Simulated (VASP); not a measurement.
# InGa3N4 (P3m1) in VASP: notebook, part 2 of 2

VASP 6.6.1. The steps go on from the part before.

### Step 3. Single point, PBEsol

This run uses another cell than the first one, of 12.36 Å³/atom.

File INCAR:

```
SYSTEM = InGa3N4
ALGO     = Normal         ! electronic algorithm
EDIFF    = 1E-6           ! SCF threshold, eV
ENCUT    = 600            ! plane-wave cutoff, eV
GGA      = PS             ! functional
GGA_COMPAT= .FALSE.      
ISIF     = 2              ! what is computed and relaxed
ISMEAR   = 0              ! smearing method
LASPH    = .TRUE.         ! aspherical terms in the spheres
LCHARG   = .FALSE.        ! write CHGCAR
LREAL    = .FALSE.        ! projectors in reciprocal space
LWAVE    = .FALSE.        ! write WAVECAR
NBANDS   = 46             ! bands
NELM     = 120            ! most SCF steps
PREC     = Accurate       ! precision mode
SIGMA    = 0.05           ! smearing width, eV
```

File KPOINTS:

```
k-points
0
G
  9 9 4
  0 0 0
```

File POSCAR:

```
InGa3N4
1.0
    3.2642268246      0.0000000000      0.0000000000
   -1.6321134123      2.8269033538      0.0000000000
    0.0000000000      0.0000000000     10.7145263962
In Ga N
1 3 4
Direct
    0.0000000000      0.0000000000      0.9978541489
    0.6666666667      0.3333333333      0.2593606317
    0.6666666667      0.3333333333      0.7380102985
    0.0000000000      0.0000000000      0.4985443663
    0.6666666667      0.3333333333      0.0798560075
    0.6666666667      0.3333333333      0.5561033219
    0.0000000000      0.0000000000      0.3167123545
    0.0000000000      0.0000000000      0.7953598706
```

Potentials or basis: VASP PAW PBE potentials, release 64 (In_d, Ga_d, N).

The run is started by

```bash
cat potpaw_PBE.64/In_d/POTCAR potpaw_PBE.64/Ga_d/POTCAR potpaw_PBE.64/N/POTCAR > POTCAR
mpirun -np 1 vasp_std > vasp.out
```

OUTCAR:

```text
SYSTEM = InGa3N4
   EDIFF = 1E-6
   ENCUT = 600
   GGA = PS
   ISIF = 2
   ISMEAR = 0
   LASPH = .TRUE.
   LREAL = .FALSE.
   NELM = 120
   PREC = Accurate

 ion  position               nearest neighbor table
   1  0.000  0.000  0.998-   5 2.08   5 2.08   5 2.08   8 2.17   3 3.36   3 3.36   3 3.36   2 3.38
                             2 3.38   2 3.38
   2  0.667  0.333  0.259-   5 1.92   7 1.98   7 1.98   7 1.98   1 3.38   1 3.38   1 3.38
   3  0.667  0.333  0.738-   6 1.95   8 1.98   8 1.98   8 1.98   1 3.36   1 3.36   1 3.36
   4  0.000  0.000  0.499-   7 1.95   6 1.98   6 1.98   6 1.98
   5  0.667  0.333  0.080-   2 1.92   1 2.08   1 2.08   1 2.08
   6  0.667  0.333  0.556-   3 1.95   4 1.98   4 1.98   4 1.98
   7  0.000  0.000  0.317-   4 1.95   2 1.98   2 1.98   2 1.98
   8  0.000  0.000  0.795-   3 1.98   3 1.98   3 1.98   1 2.17

  LATTYP: Found a hexagonal cell.
 ALAT       =     3.2642268246
 C/A-ratio  =     3.2824086597

  Lattice vectors:

 A1 = (   3.2642268246,   0.0000000000,   0.0000000000)
 A2 = (  -1.6321134123,   2.8269033538,   0.0000000000)
 A3 = (   0.0000000000,   0.0000000000,  10.7145263962)

Analysis of symmetry for initial positions (statically):
=====================================================================
 Subroutine PRICEL returns:
 Original cell was already a primitive cell.

 Routine SETGRP: Setting up the symmetry group for a
 hexagonal supercell.

 Subroutine GETGRP returns: Found  6 space group operations
 (whereof  6 operations were pure point group operations)
 out of a pool of 24 trial point group operations.

The static configuration has the point symmetry C_3v.

Analysis of symmetry for dynamics (positions and initial velocities):
=====================================================================
 Subroutine PRICEL returns:
 Original cell was already a primitive cell.

 Routine SETGRP: Setting up the symmetry group for a
 hexagonal supercell.

[... 140 lines left out ...]
   LORBIT       =      0    0 simple, 1 ext, 2 COOP (PROOUT), +10 PAW based schemes
   GGA     = PS    functional components
   LHFCALC =     F    Hartree Fock is set to
   AEXX    =    0.0000 exact exchange contribution
   IVDW    =     0    specifies the selected vdW correction
   LEPSILON=     F    determine dielectric tensor
   LRPA    =     F    only Hartree local field effects (RPA)
 non-spin polarized calculation
 Gauss-broadening in eV      SIGMA  =   0.05
  energy-cutoff  :      600.00
  volume of cell :       98.87
 maximum number of plane-waves:      3343
 NGX is ok and might be reduce to    28
   NGX = 13   NGY = 13   NGZ = 43

 number of electron      72.0000005 magnetization

 Free energy of the ion-electron system (eV)
  ---------------------------------------------------
  ext. energy  EPLUGINS =         0.00000000
  ---------------------------------------------------
  free energy    TOTEN  =       -50.51480821 eV

  energy without entropy =      -50.51480821  energy(sigma->0) =      -50.51480821

 E-fermi :   6.1920     XC(G=0): -11.6558

 val. band max:        5.9611351213   @ k =   0.0000   0.0000   0.0000
 cond. band min:       6.6305851156   @ k =   0.0000   0.0000   0.0000
 fundamental gap:      0.6694499943
 Fermi energy:         6.1920049421

 k-point     1 :       0.0000    0.0000    0.0000
  band No.  band energies     occupation
      1     -10.0450      2.00000
      2      -9.6038      2.00000
      3      -9.4599      2.00000
      4      -9.2433      2.00000
      5      -7.9489      2.00000
      6      -7.9489      2.00000
[... 1165 lines left out ...]
     45      14.3921      0.00000
     46      15.1365      0.00000

 [... further k-points ...]

------------------------ aborting loop because EDIFF is reached ----------------------------------------

  FORCE on cell =-STRESS in cart. coord.  units (eV):
  Direction    XX          YY          ZZ          XY          YZ          ZX
  --------------------------------------------------------------------------------------
  -------------------------------------------------------------------------------------
  Total       -0.1290101     -0.1290101     -0.1631070      0.0000000      0.0000000      0.0000000
  in kB       -2.0905963     -2.0905963     -2.6431318      0.0000000      0.0000000      0.0000000
  external PRESSURE =      -2.2747748 kB  Pullay stress =       0.0000000 kB

 VOLUME and BASIS-vectors are now :
 -----------------------------------------------------------------------------
  energy-cutoff  :      600.00
  volume of cell :       98.87
      direct lattice vectors                 reciprocal lattice vectors
     3.264226825  0.000000000  0.000000000     0.306351260  0.176871982  0.000000000
    -1.632113412  2.826903354  0.000000000     0.000000000  0.353743965  0.000000000
     0.000000000  0.000000000 10.714526396     0.000000000  0.000000000  0.093331237

 POSITION                                       TOTAL-FORCE (eV/Angst)
 -----------------------------------------------------------------------------------
      0.00000      0.00000     10.69153         0.000000     -0.000000      0.017755
      1.63211      0.94230      2.77893        -0.000000      0.000000     -0.023057
      1.63211      0.94230      7.90743         0.000000     -0.000000     -0.008177
      0.00000      0.00000      5.34167         0.000000     -0.000000     -0.013134
      1.63211      0.94230      0.85562         0.000000     -0.000000      0.019448
      1.63211      0.94230      5.95838         0.000000     -0.000000      0.012116
      0.00000      0.00000      3.39342         0.000000     -0.000000      0.012948
      0.00000      0.00000      8.52190        -0.000000      0.000000     -0.017901
 -----------------------------------------------------------------------------------
    total drift:                               -0.000002      0.000001      0.000881

  FREE ENERGIE OF THE ION-ELECTRON SYSTEM (eV)
  ---------------------------------------------------
  free  energy   TOTEN  =       -50.5148082130 eV

  energy  without entropy=      -50.5148082130  energy(sigma->0) =      -50.51480821
```

OSZICAR:

```text
N       E                     dE             d eps       ncg     rms          rms(c)
DAV:   1     0.869249336903E+03    0.86925E+03   -0.35686E+04  4352   0.297E+03
DAV:   2     0.128937531139E+03   -0.74031E+03   -0.70390E+03  4020   0.750E+02
DAV:   3    -0.422229085178E+02   -0.17116E+03   -0.16546E+03  4540   0.252E+02
DAV:   4    -0.575471518194E+02   -0.15324E+02   -0.15155E+02  5068   0.755E+01
DAV:   5    -0.580830199708E+02   -0.53587E+00   -0.53441E+00  5814   0.151E+01    0.163E+01
DAV:   6    -0.503362951048E+02    0.77467E+01   -0.23471E+01  7034   0.567E+01    0.826E+00
DAV:   7    -0.506185301137E+02   -0.28224E+00   -0.42590E+00  4454   0.121E+01    0.408E+00
DAV:   8    -0.505402082254E+02    0.78322E-01   -0.23901E-01  5830   0.640E+00    0.208E+00
DAV:   9    -0.505138107762E+02    0.26397E-01   -0.67708E-02  6392   0.478E+00    0.324E-01
DAV:  10    -0.505144494480E+02   -0.63867E-03   -0.11066E-02  5270   0.154E+00    0.218E-01
DAV:  11    -0.505147262310E+02   -0.27678E-03   -0.23179E-03  6448   0.609E-01    0.107E-01
DAV:  12    -0.505147851067E+02   -0.58876E-04   -0.37500E-04  5162   0.507E-01    0.271E-02
DAV:  13    -0.505148067502E+02   -0.21643E-04   -0.27085E-04  5202   0.159E-01    0.178E-02
DAV:  14    -0.505148073308E+02   -0.58059E-06   -0.25735E-05  5174   0.140E-01    0.843E-03
DAV:  15    -0.505148084187E+02   -0.10879E-05   -0.10246E-05  4994   0.293E-02    0.263E-03
DAV:  16    -0.505148082130E+02    0.20561E-06   -0.88088E-07  2758   0.204E-02
   1 F= -.50514808E+02 E0= -.50514808E+02  d E =-.135993E-12
```

Run time: 7.6 min. Hardware: 1 thread of Oxide Virtual Turin-like, shared host; peak memory 0.35 GiB.

What came out:

| Item | Value |
| --- | --- |
| Free energy | -50.5148 eV |
| Pressure | -0.2 GPa |
| Largest force | 0.023 eV/Å |
| Band gap on the k mesh | 0.67 eV |

Forces on the atoms (eV/Å):
```
In   0.000  0.000  0.018
Ga   0.000  0.000 -0.023
Ga   0.000  0.000 -0.008
Ga   0.000  0.000 -0.013
N    0.000  0.000  0.019
N    0.000  0.000  0.012
N    0.000  0.000  0.013
N    0.000  0.000 -0.018
```

Caveat: semilocal functionals underestimate gaps, and a narrow one can read as zero; the PAW data sets were made with another functional, which shifts forces and pressure a little; spin-orbit coupling is left out, which moves the levels of the heavy elements.

### Step 4. Single point, PBEsol

This run uses another cell than the first one, of 12.36 Å³/atom.

File INCAR:

```
PREC = Accurate
ENCUT = 600
EDIFF = 1E-6
ISMEAR = 0
SIGMA = 0.02
LREAL = False
LASPH = True
NELM = 120
ALGO = Normal
ISIF = 2
LWAVE = False
LCHARG = False
GGA = PS
NBANDS = 46
GGA_COMPAT = False
```

File KPOINTS:

```
regular mesh
0
Gamma
  12 12 4
```

POSCAR is that of step 3.

The run is started by

```bash
cat potpaw_PBE.64/In_d/POTCAR potpaw_PBE.64/Ga_d/POTCAR potpaw_PBE.64/N/POTCAR > POTCAR
mpirun -np 1 vasp_std > vasp.out
```

Wall time 11 min (1 thread of Oxide Virtual Turin-like, shared host); peak memory 0.44 GiB.

The run converged. Its results:

- Free energy: -50.5153 eV
- Pressure: -0.2 GPa
- Largest force: 0.023 eV/Å
- Band gap on the k mesh: 0.67 eV

Forces in eV/Å, atoms in the order of the input:
```
In   0.000  0.000  0.017
Ga   0.000  0.000 -0.023
Ga   0.000  0.000 -0.008
Ga   0.000  0.000 -0.013
N    0.000  0.000  0.020
N    0.000  0.000  0.012
N    0.000  0.000  0.013
N    0.000  0.000 -0.018
```

Levels at points of the mesh, in eV from the valence-band top:
```csv
k point,band 33,band 34,band 35,band 36,band 37,band 38,band 39,band 40
"(0.00, 0.00, 0.00)",-0.75,-0.46,0.00,0.00,0.67,3.08,3.34,3.49
"(0.50, 0.00, 0.00)",-2.30,-2.08,-1.98,-1.04,3.35,3.61,4.45,4.64
"(0.00, 0.00, 0.50)",-0.67,-0.67,-0.02,-0.02,1.69,2.35,3.28,3.70
"(0.50, 0.00, 0.50)",-2.05,-1.94,-1.73,-1.13,3.28,3.49,4.19,4.70
```

Caveat: semilocal functionals underestimate gaps, and a narrow one can read as zero; the PAW data sets were made with another functional, which shifts forces and pressure a little; spin-orbit coupling is left out, which moves the levels of the heavy elements.

### Step 5. The runs side by side

```tsv
cell	k mesh	smearing	gap on the mesh (eV)	pressure (GPa)	largest force (eV/Å)
a = 3.306, b = 3.306, c = 10.825 Å, angles 90.0, 90.0, 120.0°, 8 atoms, atomic positions A	6 × 6 × 2	gaussian 0.1 eV	0.53	-5.8	0.08
a = 3.264, b = 3.264, c = 10.715 Å, angles 90.0, 90.0, 120.0°, 8 atoms, atomic positions B	9 × 9 × 4	gaussian 0.05 eV	0.67	-0.2	0.02
a = 3.264, b = 3.264, c = 10.715 Å, angles 90.0, 90.0, 120.0°, 8 atoms, atomic positions B	12 × 12 × 4	gaussian 0.02 eV	0.67	-0.2	0.02
```

Alike in all rows: task single point; level PBEsol; potentials or basis VASP PAW PBE potentials, release 64 (In_d, Ga_d, N); no spin polarisation; cutoff (eV) 600.

Caveats: semilocal functionals underestimate gaps, and a narrow one can read as zero; the PAW data sets were made with another functional, which shifts forces and pressure a little; spin-orbit coupling is left out, which moves the levels of the heavy elements; the cell stands under tension (at least some runs).

Total energies depend on the potentials used, so only differences within one code and one set of settings carry meaning.
